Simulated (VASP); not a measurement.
# BAs in VASP: single point with r2SCAN

Aim: the single point of BAs with r2SCAN.

Everything below comes from runs of VASP 6.6.1. Logs are shortened: lines on timing, memory, paths and dates and some standing lists are left out, and cuts for length are marked.

### Step 1. The cell of the first run

The cell holds a slab with vacuum, 2 atoms: a = 3.366 Å, b = 3.366 Å, c = 24.600 Å, α = 90.00°, β = 90.00°, γ = 120.00°.

### Step 2. Single point, r2SCAN

Contents of POSCAR:

```
BAs
1.0
    3.3657095502      0.0000000000      0.0000000000
   -1.6828547751      2.9147899722      0.0000000000
    0.0000000000      0.0000000000     24.6000000000
B As
1 1
Direct
    0.3333333333      0.6666666667      0.3333307645
    0.6666666667      0.3333333333      0.3333359022
```

Contents of INCAR.step1:

```
ALGO     = Normal         # electronic algorithm
DIPOL    = 0.5 0.5 0.333
EDIFF    = 1E-5           # SCF threshold, eV
ENCUT    = 460            # plane-wave cutoff, eV
GGA      = PE             # functional
GGA_COMPAT= False        
IDIPOL   = 3            
ISMEAR   = 0              # smearing method
LASPH    = True           # aspherical terms in the spheres
LCHARG   = False          # write CHGCAR
LDIPOL   = True         
LREAL    = False          # projectors in reciprocal space
LWAVE    = True           # write WAVECAR
NBANDS   = 11             # bands
NELM     = 120            # most SCF steps
NELMDL   = -8           
PREC     = Accurate       # precision mode
SIGMA    = 0.01           # smearing width, eV
```

Contents of INCAR.step2:

```
ALGO     = Normal         # electronic algorithm
DIPOL    = 0.5 0.5 0.333
EDIFF    = 1E-6           # SCF threshold, eV
ENCUT    = 460            # plane-wave cutoff, eV
GGA_COMPAT= False        
IDIPOL   = 3            
ISIF     = 2              # what is computed and relaxed
ISMEAR   = 0              # smearing method
ISTART   = 1            
LASPH    = True           # aspherical terms in the spheres
LCHARG   = False          # write CHGCAR
LDIPOL   = True         
LMIXTAU  = True         
LREAL    = False          # projectors in reciprocal space
LWAVE    = False          # write WAVECAR
METAGGA  = R2SCAN         # meta-GGA
NBANDS   = 11             # bands
NELM     = 120            # most SCF steps
PREC     = Accurate       # precision mode
SIGMA    = 0.01           # smearing width, eV
```

Contents of KPOINTS:

```
k-points
0
Gamma
  12 12 1
```

Potentials or basis: VASP PAW PBE potentials, release 64 (B, As).

Run with:

```console
> cat potpaw_PBE.64/B/POTCAR potpaw_PBE.64/As/POTCAR > POTCAR
> cp INCAR.step1 INCAR
> mpirun -np 1 vasp_std > vasp.out
> cp INCAR.step2 INCAR
> mpirun -np 1 vasp_std > vasp.out
```

OUTCAR:

```text
EDIFF = 1E-6
   ENCUT = 460
   ISIF = 2
   ISMEAR = 0
   ISTART = 1
   LASPH = True
   LREAL = False
   METAGGA = R2SCAN
   NELM = 120
   PREC = Accurate

 ion  position               nearest neighbor table
   1  0.333  0.667  0.333-   2 1.94   2 1.94   2 1.94
   2  0.667  0.333  0.333-   1 1.94   1 1.94   1 1.94

  LATTYP: Found a hexagonal cell.
 ALAT       =     3.3657095502
 C/A-ratio  =     7.3090085859

  Lattice vectors:

 A1 = (   3.3657095502,   0.0000000000,   0.0000000000)
 A2 = (  -1.6828547751,   2.9147899722,   0.0000000000)
 A3 = (   0.0000000000,   0.0000000000,  24.6000000000)

Analysis of symmetry for initial positions (statically):
=====================================================================
 Subroutine PRICEL returns:
 Original cell was already a primitive cell.

 Routine SETGRP: Setting up the symmetry group for a
 hexagonal supercell.

 Subroutine GETGRP returns: Found  6 space group operations
 (whereof  6 operations were pure point group operations)
 out of a pool of 24 trial point group operations.

The static configuration has the point symmetry C_3v.

Analysis of symmetry for dynamics (positions and initial velocities):
=====================================================================
 Subroutine PRICEL returns:
 Original cell was already a primitive cell.

 Routine SETGRP: Setting up the symmetry group for a
 hexagonal supercell.

 Subroutine GETGRP returns: Found  6 space group operations
 (whereof  6 operations were pure point group operations)
 out of a pool of 24 trial point group operations.

The dynamic configuration has the point symmetry C_3v.

 Subroutine INISYM returns: Found  6 space group operations
 (whereof  6 operations are pure point group operations),
 and found     1 'primitive' translations

----------------------------------------------------------------------------------------

                                     Primitive cell

  volume of cell :     241.3343

  direct lattice vectors                    reciprocal lattice vectors
     3.365709550  0.000000000  0.000000000     0.297114170  0.171538946  0.000000000
    -1.682854775  2.914789972  0.000000000     0.000000000  0.343077892  0.000000000
     0.000000000  0.000000000 24.600000000     0.000000000  0.000000000  0.040650407

  length of vectors
     3.365709550  3.365709550 24.600000000     0.343077892  0.343077892  0.040650407

  position of ions in fractional coordinates (direct lattice)
     0.333333333  0.666666667  0.333330764
     0.666666667  0.333333333  0.333335902

  ion indices of the primitive-cell ions
   primitive index   ion index
                 1           1
                 2           2

----------------------------------------------------------------------------------------

 KPOINTS: k-points

Automatic generation of k-mesh.
 Grid dimensions read from file:
 generate k-points for:   12   12    1

 Generating k-lattice:

  Cartesian coordinates                     Fractional coordinates (reciprocal lattice)
     0.024759514  0.014294912  0.000000000     0.083333333  0.000000000  0.000000000
     0.000000000  0.028589824  0.000000000     0.000000000  0.083333333  0.000000000
     0.000000000  0.000000000  0.040650407     0.000000000  0.000000000  1.000000000

  Length of vectors
     0.028589824  0.028589824  0.040650407

  Shift w.r.t. Gamma in fractional coordinates (k-lattice)
     0.000000000  0.000000000  0.000000000

 Subroutine IBZKPT returns following result:
 ===========================================

 Found     19 irreducible k-points:

 Following reciprocal coordinates:
            Coordinates               Weight
  0.000000  0.000000  0.000000      1.000000
  0.083333  0.000000  0.000000      6.000000
  0.166667  0.000000  0.000000      6.000000
  0.250000  0.000000  0.000000      6.000000
  0.333333  0.000000  0.000000      6.000000
  0.416667 -0.000000  0.000000      6.000000
[... 11 lines left out ...]
  0.333333  0.250000  0.000000     12.000000
  0.333333  0.333333  0.000000      2.000000
   k-points           NKPTS =     19   k-points in BZ     NKDIM =     19   number of bands    NBANDS=     11
   number of dos      NEDOS =    301   number of ions     NIONS =      2
   total plane-waves  NPLWV = 103680
   dimension x,y,z NGX =    24 NGY =   24 NGZ =  180
   dimension x,y,z NGXF=    48 NGYF=   48 NGZF=  360
   ions per type =               1   1
   NGX,Y,Z   is equivalent  to a cutoff of  11.85, 11.85, 12.16 a.u.
   NGXF,Y,Z  is equivalent  to a cutoff of  23.71, 23.71, 24.33 a.u.
 SYSTEM =  unknown system
   PREC   = accura    normal or accurate (medium, high low for compatibility)
   ISTART =      1    job   : 0-new  1-cont  2-samecut
   ICHARG =      0    charge: 1-file 2-atom 10-const
   ISPIN  =      1    spin polarized calculation?
   LNONCOLLINEAR =      F non collinear calculations
   LSORBIT =      F    spin-orbit coupling
   LASPH  =      T    aspherical Exc in radial PAW
   ENCUT  =  460.0 eV  33.81 Ry    5.81 a.u.   5.89  5.89 43.02*2*pi/ulx,y,z
   NELM   =    120;   NELMIN=  2; NELMDL=  0     # of ELM steps
   EDIFF  = 0.1E-05   stopping-criterion for ELM
   LREAL  =      F    real-space projection
   EDIFFG = 0.1E-04   stopping-criterion for IOM
   NSW    =      0    number of steps for IOM
   IBRION =     -1    ionic relax: 0-MD 1-quasi-New 2-CG
   NFREE  =      0    steps in history (QN), initial steepest desc. (CG)
   ISIF   =      2    stress and relaxation
   ISYM   =      2    0-nonsym 1-usesym 2-fastsym
   POTIM  = 0.5000    time-step for ionic-motion
   TEBEG  =    0.0;   TEEND  =   0.0 temperature during run
   PSTRESS=    0.0 pullay stress
   NELECT =       8.0000    total number of electrons
   NUPDOWN=      -1.0000    fix difference up-down
   EMIN   =  10.00;   EMAX   =-10.00  energy-range for DOS
   EFERMI =   0.00;   METHOD = LEGACY
   ISMEAR =     0;   SIGMA  =   0.01  broadening in eV -4-tet -1-fermi 0-gaus
   EFERMI_NEDOS =   21; number of points for ismear=-14 and -15
   IALGO  =     38    algorithm
   IMIX   =      4    mixing-type and parameters
     AMIX     =   0.40;   BMIX     =  1.00
     AMIX_MAG =   1.60;   BMIX_MAG =  1.00
  volume/ion in A,a.u.               =     120.67       814.30
  Fermi-wavevector in a.u.,A,eV,Ry     =   0.525894  0.993796  3.762893  0.276565
  Thomas-Fermi vector in A             =   1.546333
   LORBIT       =      0    0 simple, 1 ext, 2 COOP (PROOUT), +10 PAW based schemes
   METAGGA = R2SCAN    functional components
   LHFCALC =     F    Hartree Fock is set to
   AEXX    =    0.0000 exact exchange contribution
   IVDW    =     0    specifies the selected vdW correction
   LEPSILON=     F    determine dielectric tensor
   LRPA    =     F    only Hartree local field effects (RPA)
 non-spin polarized calculation
 Gauss-broadening in eV      SIGMA  =   0.01
  energy-cutoff  :      460.00
  volume of cell :      241.33
 maximum number of plane-waves:      5440
 NGX is ok and might be reduce to    24
   NGX = 11   NGY = 11   NGZ = 87

 number of electron       8.0000000 magnetization

 dipolmoment           0.000000      0.000000     -0.000005 electrons x Angstroem

 Free energy of the ion-electron system (eV)
  ---------------------------------------------------
  ext. energy  EPLUGINS =         0.00000000
  ---------------------------------------------------
  free energy    TOTEN  =       -21.41435592 eV

  energy without entropy =      -21.41435592  energy(sigma->0) =      -21.41435592

 E-fermi :  -3.7725     XC(G=0):  -1.7233

 val. band max:       -3.8804609653   @ k =   0.3333   0.3333   0.0000
 cond. band min:      -2.8995966009   @ k =   0.3333   0.3333   0.0000
 fundamental gap:      0.9808643644
 Fermi energy:        -3.7725134234

 k-point     1 :       0.0000    0.0000    0.0000
  band No.  band energies     occupation
      1     -18.4342      2.00000
      2      -8.0419      2.00000
      3      -5.4395      2.00000
      4      -5.4395      2.00000
      5       0.1949      0.00000
      6       0.6257      0.00000
      7       1.2312      0.00000
      8       1.3027      0.00000
      9       1.3027      0.00000
     10       1.3210      0.00000
     11       1.9950      0.00000

 k-point     2 :       0.0833    0.0000    0.0000
  band No.  band energies     occupation
      1     -18.3306      2.00000
      2      -7.9251      2.00000
      3      -6.1028      2.00000
      4      -5.6659      2.00000
      5       0.3220      0.00000
      6       0.6693      0.00000
      7       1.3523      0.00000
      8       1.4395      0.00000
      9       1.7076      0.00000
     10       1.7546      0.00000
     11       2.1151      0.00000

 k-point     3 :       0.1667    0.0000    0.0000
  band No.  band energies     occupation
      1     -18.0232      2.00000
      2      -7.5779      2.00000
      3      -7.5601      2.00000
      4      -6.1898      2.00000
      5       0.2193      0.00000
      6       0.7652      0.00000
      7       1.7112      0.00000
      8       1.8089      0.00000
      9       2.4534      0.00000
     10       2.6411      0.00000
     11       2.9228      0.00000
[... 197 lines left out ...]
 k-point    18 :       0.3333    0.2500    0.0000
  band No.  band energies     occupation
      1     -15.4525      2.00000
      2     -12.2112      2.00000
      3      -9.7880      2.00000
      4      -4.3675      2.00000
      5      -2.4338      0.00000
      6       2.6478      0.00000
      7       3.3200      0.00000
      8       4.5210      0.00000
      9       5.3639      0.00000
     10       5.8695      0.00000
     11       5.8703      0.00000

 k-point    19 :       0.3333    0.3333    0.0000
  band No.  band energies     occupation
      1     -15.2432      2.00000
      2     -12.2946      2.00000
      3     -10.1735      2.00000
      4      -3.8805      2.00000
      5      -2.8996      0.00000
      6       3.0005      0.00000
      7       3.3597      0.00000
      8       5.2478      0.00000
      9       5.9994      0.00000
     10       6.4687      0.00000
     11       6.7956      0.00000

------------------------ aborting loop because EDIFF is reached ----------------------------------------

 vacuum level on the upper side and lower side of the slab       (xc-potential included)        -0.024        -0.024

  FORCE on cell =-STRESS in cart. coord.  units (eV):
  Direction    XX          YY          ZZ          XY          YZ          ZX
  --------------------------------------------------------------------------------------
  -------------------------------------------------------------------------------------
  Total        0.1007686      0.1007686     -0.0083123      0.0000000      0.0000000      0.0000000
  in kB        0.6689858      0.6689858     -0.0551838      0.0000000      0.0000000      0.0000000
  external PRESSURE =       0.4275959 kB  Pullay stress =       0.0000000 kB

 VOLUME and BASIS-vectors are now :
 -----------------------------------------------------------------------------
  energy-cutoff  :      460.00
  volume of cell :      241.33
      direct lattice vectors                 reciprocal lattice vectors
     3.365709550  0.000000000  0.000000000     0.297114170  0.171538946  0.000000000
    -1.682854775  2.914789972  0.000000000     0.000000000  0.343077892  0.000000000
     0.000000000  0.000000000 24.600000000     0.000000000  0.000000000  0.040650407

 POSITION                                       TOTAL-FORCE (eV/Angst)
 -----------------------------------------------------------------------------------
     -0.00000      1.94319      8.19994         0.000000      0.000000      0.000166
      1.68285      0.97160      8.20006        -0.000000      0.000000     -0.000166
 -----------------------------------------------------------------------------------
    total drift:                               -0.000001      0.000000      0.000001

  FREE ENERGIE OF THE ION-ELECTRON SYSTEM (eV)
  ---------------------------------------------------
  free  energy   TOTEN  =       -21.4143559158 eV

  energy  without entropy=      -21.4143559158  energy(sigma->0) =      -21.41435592

 vacuum level on the upper side and lower side of the slab         1.189         1.189
```

Run time: 3 min. Hardware: 1 thread of Intel Xeon 8481C, shared host; peak memory 0.36 GiB.

Results:

```yaml
Free_energy: -21.4144 eV
Band_gap_on_the_k_mesh: 0.98 eV
```

Levels at points of the mesh, in eV from the valence-band top:
| k point | band 1 | band 2 | band 3 | band 4 | band 5 | band 6 | band 7 | band 8 | band 9 |
| --- | --- | --- | --- | --- | --- | --- | --- | --- | --- |
| (0.00, 0.00, 0.00) | -14.55 | -4.16 | -1.56 | -1.56 | 4.08 | 4.51 | 5.11 | 5.18 | 5.18 |
| (0.50, 0.00, 0.00) | -11.93 | -8.71 | -3.77 | -1.07 | 1.67 | 2.88 | 8.12 | 8.74 | 9.20 |

Caveat: the PAW data sets were made with another functional, which shifts forces and pressure a little.
